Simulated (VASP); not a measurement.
A run of VASP 6.6.1:

File INCAR:

```
  PREC = Accurate
  ENCUT = 520
  EDIFF = 1E-6
  ISMEAR = 0
  SIGMA = 0.02
  LREAL = False
  LASPH = True
  NELM = 60
  ALGO = Normal
  ISIF = 2
  LWAVE = False
  LCHARG = False
  GGA = PE
  NBANDS = 31
```

File KPOINTS:

```
Automatic mesh
0
Gamma
  6 6 8
```

File POSCAR:

```
HfO2
1.0
    4.8803694195      0.0000000000      0.0000000000
    0.0000000000      4.8803694195      0.0000000000
    0.1942608792      0.0000000000      3.2376813208
Hf O
2 4
Direct
    0.0000000000      0.0000000000      0.0000000000
    0.5000000000      0.5000000000      0.5000000000
    0.1959398877      0.8060433001      0.4893574394
    0.3040601123      0.3060433001      0.0106425606
    0.6959398877      0.6939566999     -0.0106425606
    0.8040601123      0.1939566999      0.5106425606
```

Potentials or basis: VASP PAW PBE potentials, release 64 (Hf_pv, O).

The run is started by

```sh
$ cat potpaw_PBE.64/Hf_pv/POTCAR potpaw_PBE.64/O/POTCAR > POTCAR
$ mpirun -np 1 vasp_std > vasp.out
```

Hardware: 1 thread of Oxide Virtual Turin-like Processor (shared host).

Problem. Estimate the wall time of this run.

Solution. It took 4.1 min on 1 thread of Oxide Virtual Turin-like Processor (shared host), peak memory 0.29 GiB. Counts: scf iterations 14, k points 104.
